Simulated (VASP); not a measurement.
Here is a VASP 6.6.1 calculation.

Contents of INCAR:

```
SYSTEM = GaAs
PREC     = Accurate       ! precision mode
ENCUT    = 520            ! plane-wave cutoff, eV
EDIFF    = 1E-6           ! SCF threshold, eV
ISMEAR   = -1             ! smearing method
SIGMA    = 0.05           ! smearing width, eV
LREAL    = .FALSE.        ! projectors in reciprocal space
LASPH    = .TRUE.         ! aspherical terms in the spheres
NELM     = 80             ! most SCF steps
ALGO     = Normal         ! electronic algorithm
ISIF     = 2              ! what is computed and relaxed
LWAVE    = .FALSE.        ! write WAVECAR
LCHARG   = .FALSE.        ! write CHGCAR
GGA      = PE             ! functional
NBANDS   = 16             ! bands
```

The input KPOINTS:

```
Automatic mesh
0
G
  9 9 9
  0 0 0
```

The input POSCAR:

```
GaAs
1.0
    0.0000000000      2.6958900000      2.6958900000
    2.6958900000      0.0000000000      2.6958900000
    2.6958900000      2.6958900000      0.0000000000
Ga As
1 1
Direct
   -0.0143920000      0.0106050000     -0.0042500000
    0.4866050000      0.4974330000      0.5032150000
```

Potentials or basis: VASP PAW PBE potentials, release 64 (Ga_d, As).

Run with:

```console
$ cat potpaw_PBE.64/Ga_d/POTCAR potpaw_PBE.64/As/POTCAR > POTCAR
$ mpirun -np 1 vasp_std > vasp.out
```

**Question.** Estimate the largest force.

**Answer.** 0.070 eV/Å.

**Question.** Predict the band gap on the k mesh.

**Answer.** Zero (band 9 reaches 5.78 eV, above the bottom of band 10 at 2.77 eV).

Stress tensor (GPa, compression positive):
```
 0.19  0.00 -0.01
 0.00  0.23  0.01
-0.01  0.01  0.29
```

Caveat: the cell differs from its parent crystal (atoms moved at random).

Timing: the PBE single point behind this (2 atoms in its input) took 5.9 min of wall time on one MPI rank of AMD EPYC 7R13. The host was shared, so the time is rough.
